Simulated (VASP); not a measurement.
## YFeS2: single point with PBEsol

YFeS2:

```
CELL_PARAMETERS angstrom
0.00000 0.00000 5.00607
6.45143 0.00000 0.00000
3.22572 5.36316 -2.50304
ATOMIC_POSITIONS crystal
S 0.86055 0.10361 0.21063
S 0.64992 0.89639 0.78937
S 0.13945 0.31424 0.78937
S 0.35008 0.68576 0.21063
Y 0.27967 0.72033 0.55934
Y 0.72033 0.27967 0.44066
Fe 0.00000 0.00000 0.00000
Fe 0.50000 0.00000 0.00000
```

```yaml
Program: VASP 6.6.1
Task: single point
Functional: PBEsol
Potentials_or_basis: VASP PAW PBE potentials, release 64 (S, Y_sv, Fe_sv)
Cutoff: 690 eV
k_mesh: 4 × 4 × 4
Occupations: fermi-dirac, width 0.012 eV
Spin: no spin polarisation
```

* Pressure: -0.2 GPa
* Largest force: 0.023 eV/Å
* Band gap on the k mesh: zero (bands 39 and 40 overlap by 0.49 eV)

Forces in eV/Å, atoms in the order of the input:
```
S   -0.016 -0.017  0.001
S    0.016  0.017  0.001
S   -0.016  0.017 -0.001
S    0.016 -0.017 -0.001
Y    0.000 -0.015  0.000
Y    0.000  0.015  0.000
Fe   0.000  0.000  0.000
Fe   0.000  0.000  0.000
```

Levels at points of the mesh, in eV from the Fermi level:
```csv
k point,band 35,band 36,band 37,band 38,band 39,band 40,band 41,band 42,band 43,band 44
"(0.00, 0.00, 0.00)",-1.41,-0.76,-0.60,-0.47,-0.32,-0.23,0.59,0.70,1.15,1.80
"(0.50, 0.00, 0.00)",-1.04,-0.94,-0.80,-0.40,0.12,0.30,0.42,0.51,1.77,1.84
"(0.00, 0.50, 0.00)",-1.25,-0.89,-0.48,-0.31,-0.24,-0.17,0.22,0.78,1.30,1.76
"(0.50, 0.50, 0.00)",-1.13,-1.06,-0.67,-0.37,0.17,0.47,0.60,0.63,2.21,2.28
"(0.00, 0.00, 0.50)",-1.24,-0.64,-0.62,-0.62,-0.14,0.00,0.28,0.90,1.69,1.88
```

Wall time 7.6 min on 1 thread of Intel(R) Xeon(R) Platinum 8259CL CPU @ 2.50GHz (Skylake/Cascade Lake), with other jobs on the host, peak memory 0.52 GiB.

Caveat: the PAW data sets were made with another functional, which shifts forces and pressure a little; the run has no spin polarisation. With open d or f shells a metallic result of PBEsol can be an artefact of self-interaction; +U or a hybrid may open a gap.
